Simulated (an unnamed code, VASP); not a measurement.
One calculation of La3Zr2N4O3, two programs

```xyz
24
Lattice="0.0000 6.8459 0.0000 -5.9287 -3.4229 0.0000 0.0000 0.0000 20.8843" Properties=species:S:1:pos:R:3 pbc="T T T"
O    -3.9525    2.2820    6.7189
O    -5.9287   -1.1410    6.6960
O    -1.9762   -1.1410    6.3599
O    -3.6538   -0.0581    8.7439
O    -0.1996   -0.2296    8.7439
O    -2.0752    3.7106    8.7439
La   -1.9604    1.0571    7.1853
La   -3.8878    4.6196    7.1853
La   -6.0092    1.1692    7.1853
La   -3.9525    2.2820   10.0472
La   -5.9287   -1.1410   10.8195
La   -1.9762   -1.1410   10.2307
N    -1.9762    5.7049   12.4797
N    -4.1453    4.2181   11.5415
N    -2.1793    1.4809   11.5415
N    -5.5328    1.1469   11.5415
N    -3.2616    0.5368   14.1731
N    -5.9287   -1.1410   13.2770
N    -2.7865    3.7529   14.1731
N    -5.8093    2.5562   14.1731
Zr   -1.3283    0.5977   13.4774
Zr   -3.8060   -1.4492   13.4774
Zr   -0.7944    4.2744   13.4774
Zr   -3.9525    2.2820   13.3056
```

Alike in both runs: functional PBE; k mesh 4 × 4 × 1; occupations methfessel-paxton of order 1, width 0.1 eV; no spin polarisation.

The unnamed code relaxed the structure, and its values are those at the end. VASP's run is a single point on that final structure, the one shown.

```csv
,VASP,unnamed code
version,VASP 6.6.1,unnamed code
potentials or method,"VASP PAW PBE potentials, release 64 (O, La, N, Zr_sv)","scalar-relativistic, plane waves, PAW"
plane-wave cutoff (eV),520,420
valence electrons in the cell,190,190
```

```tsv
	VASP	unnamed code	unnamed code less VASP
gap on the k mesh at the Fermi level (eV)	none	none	-
rms of the force components (eV/Å)	0.022	0.016	-0.0059
```

A gap of «none» marks a metal or a gap that the smearing closes. The functional is the same, so the differences come from potentials, cutoffs and numerics. The unnamed code's warnings: structure snapped to symmetry.

Spin-orbit coupling is off throughout.

Run times:

- unnamed code: 51 s of wall time on 1 NVIDIA H100 GPU, with 4 threads of an AMD EPYC 7R13 (Zen 3).

Each run was timed once on a shared host, so it is rough. The unnamed code's time covers its whole relaxation, of 23 steps. The unnamed code was a development build. These times show the scale of the cost.
